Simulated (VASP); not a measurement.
The system is In.

```xyz
1
Lattice="-1.6191 1.6612 2.5248 1.6612 -1.6191 2.5248 1.5669 1.5669 -2.4971" Properties=species:S:1:pos:R:3 pbc="T T T"
In    0.0000    0.0000    0.0000
```

Base run:

- Program: VASP 6.6.1
- Functional: r2SCAN
- Potentials or basis: VASP PAW PBE potentials, release 64 (In_d)
- Cutoff: 520 eV
- k mesh: 11 × 11 × 14
- Occupations: gaussian, width 0.01 eV
- Spin: no spin polarisation

Its results: band gap on the k mesh zero (an odd number of electrons rules out a gap without spin polarisation); pressure 0.1 GPa.

**Question.** The run is repeated on the same cell with these changes: occupations from gaussian, width 0.01 eV to fermi-dirac, width 1 eV. What comes out?

**Answer.** Band gap on the k mesh zero (an odd number of electrons rules out a gap without spin polarisation); pressure 3.2 GPa.

Caveats: the PAW data sets were made with another functional, which shifts forces and pressure a little; spin-orbit coupling is left out, which moves the levels of the heavy elements; the cell stands under pressure (at least some runs); so wide a smearing shifts energies and pressures (at least some runs).

Timing: of two timed runs behind this (r2SCAN single point), the shorter needed 7.2 min of wall time and the longer 7.7 min, on one MPI rank of Intel Xeon Platinum 8488C (Sapphire Rapids). Launch command: `mpirun -np 1 vasp_std > vasp.out`. The hosts were shared with other jobs, which can slow a run.
